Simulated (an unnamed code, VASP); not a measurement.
# GaN in VASP and in the unnamed code

```
Ga N
1.0
     3.18900    0.00000    0.00000
    -1.59450    2.76176    0.00000
     0.00000    0.00000    5.18500
Ga N
2 2
Direct
  0.33333 0.66667 0.00000
  0.66667 0.33333 0.50000
  0.33333 0.66667 0.37700
  0.66667 0.33333 0.87700
```

Alike in both runs: functional PBE; k mesh 8 × 8 × 5; occupations gaussian, width 0.05 eV; no spin polarisation.

The unnamed code relaxed the structure, and its values are those at the end. VASP's run is a single point on that final structure, the one shown.

|  | VASP | unnamed code |
| --- | --- | --- |
| version | VASP 6.6.1 | unnamed code |
| potentials or method | VASP PAW PBE potentials, release 64 (Ga_d, N) | scalar-relativistic, plane waves, PAW |
| plane-wave cutoff (eV) | 520 | 420 |
| valence electrons in the cell | 36 | 36 |

|  | VASP | unnamed code | unnamed code less VASP |
| --- | --- | --- | --- |
| pressure (GPa) | 5.5 | 5.4 | -0.08 |

With one functional, cell and mesh, what is left measures potentials, basis and numerics. The unnamed code's warnings: stress scf threshold loose.

Time and hardware:

- unnamed code: 0.82 s of wall time on 8 threads of an Intel Xeon Platinum 8488C (Sapphire Rapids), started by `dft run input.yaml --threads 8 --pin off --max-ram 16384MiB --backend cpu --events-out ev --progress --plain --runs-dir out`.

Each time is that of a single run on a shared host, so it is rough. The unnamed code's time covers its whole relaxation, of 2 steps. The unnamed code was a development build.
